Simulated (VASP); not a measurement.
Runs of VASP 6.6.1 on Al3Ru. The structure is that of space group Im-3m (No. 229), or close to it. The cells are those of the table. The cell was generated, and may not be a known phase.

| task | spin | cell | k mesh | cutoff (eV) | gap on the mesh (eV) | pressure (GPa) | relaxed volume (Å³/atom) |
| --- | --- | --- | --- | --- | --- | --- | --- |
| relaxation of cell and atoms | off | relaxed from a = 4.302 Å, angles 109.5°, 4 atoms | 6 × 6 × 6 | 600 | none | 0.0 | 17.67 |
| single point | off | a = 4.515 Å, angles 109.5°, 4 atoms | 12 × 12 × 12 | 520 | none | 0.1 | - |
| single point | off | a = 4.302 Å, angles 109.5°, 4 atoms | 6 × 6 × 6 | 520 | none | 17.4 | - |
| single point | collinear, ferromagnetic start | a = 4.510 Å, angles 109.5°, 4 atoms | 6 × 6 × 6 | 520 | none | 0.1 | - |
| relaxation of cell and atoms | off | relaxed from a = 4.510 Å, angles 109.5°, 4 atoms | 12 × 12 × 12 | 600 | none | 0.0 | (a) |
| single point | off | a = 4.510 Å, angles 109.5°, 4 atoms | 6 × 6 × 6 | 520 | none | 0.1 | - |

Alike in all rows: level PBE; potentials or basis VASP PAW PBE potentials, release 64 (Al, Ru_pv); smearing gaussian 0.1 eV.

Fill in the values left out.

(a) 17.71.

Caveats: the volume moved by over 15 % at a fixed basis, so the end points are rough (at least some runs); the cell stands under pressure (at least some runs).

A k mesh can miss the band edges, and the runs leave out spin-orbit coupling on Ru.

A gap of «none» marks levels without a gap at the run's occupations.

Wall time of the runs with 4 atoms in the input: PBE single point (4 runs), 11 to 54 s each; PBE cell relaxation (2 runs), 29 to 77 s each. They ran on one MPI rank of AMD EPYC 9R45 (Zen 5). Launch command: `mpirun -np 1 vasp_std > vasp.out`. Each time covers all that its run computed. The hosts were shared with other jobs, which can slow a run.
